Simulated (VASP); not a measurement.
A run of VASP 6.6.1:

Contents of INCAR:

```
ALGO = Normal
EDIFF = 1E-6
ENCUT = 520
GGA = PE
GGA_COMPAT = F
ISIF = 2
ISMEAR = -1
LASPH = T
LCHARG = F
LREAL = Auto
LWAVE = F
NBANDS = 82
NELECT = 120.0
NELM = 120
PREC = Accurate
SIGMA = 0.01
```

KPOINTS

```
k-points
0
Gamma
  1 1 1
```

POSCAR

```
MgB15N15
1.0
   -3.6241103844      3.6241103844     -3.6241103844
    3.6241103844      3.6241103844      3.6241103844
    3.6241103844     -3.6241103844     -3.6241103844
B Mg N
15 1 15
Direct
   -0.0016113169     -0.0010066637     -0.0604032856
    0.0105971477      0.2579762886      0.7551473057
    0.0106102024      0.5039263180      0.5091885915
   -0.0015731780      0.6883967159      0.2502602952
    0.2573565101      0.0112556326      0.7551640288
    0.2573411667      0.5039112112      0.2624322009
    0.2430001938      0.7494556388      0.0006807665
    0.5033168922      0.0112517358      0.5091852708
    0.5032978360      0.2579781442      0.2624478446
    0.4986631437      0.4992867621      0.0057381987
    0.4986568512      0.7545397119      0.7504923793
    0.6877851547     -0.0009842270      0.2502260673
    0.7488611982      0.2436110168      0.0007004080
    0.7539098971      0.4992713462      0.7505124027
    0.7488263497      0.7494548347      0.4948296817
    0.1792085946      0.1798541928      0.4310536297
    0.0000552124      0.2482953253      0.0097879946
    0.0075733804      0.5054710145      0.7567006008
    0.0000535233      0.7585690768      0.4995437414
    0.2476765997      0.0006623581      0.0097914431
    0.2529387819      0.2535766587      0.7794953816
    0.2529306676      0.5282962662      0.5047611981
    0.2477020276      0.7585710152      0.2518996408
    0.5048639762      0.0081916411      0.7567000217
    0.5276474318      0.2535757510      0.5047832429
    0.5048444980      0.5054729636      0.2594070662
    0.5027239844      0.7534889040      0.0047018322
    0.7579456189      0.0006715851      0.4995163801
    0.7579493937      0.2483168009      0.2519053347
    0.7528908914      0.5033484838      0.0047286905
    0.7528579305      0.7534759507      0.7545486824
```

Potentials or basis: VASP PAW PBE potentials, release 64 (B, Mg, N).

Command:

```sh
$ cat potpaw_PBE.64/B/POTCAR potpaw_PBE.64/Mg/POTCAR potpaw_PBE.64/N/POTCAR > POTCAR
$ mpirun -np 1 vasp_gam > vasp.out
```

Hardware: 1 thread of Intel Xeon 8481C, on a shared host.

Question: Estimate the wall time of this run.

Answer: Run time: 41 s on 1 thread of Intel Xeon 8481C (shared host), peak memory 0.31 GiB. Counts: scf iterations 15, k points 1.
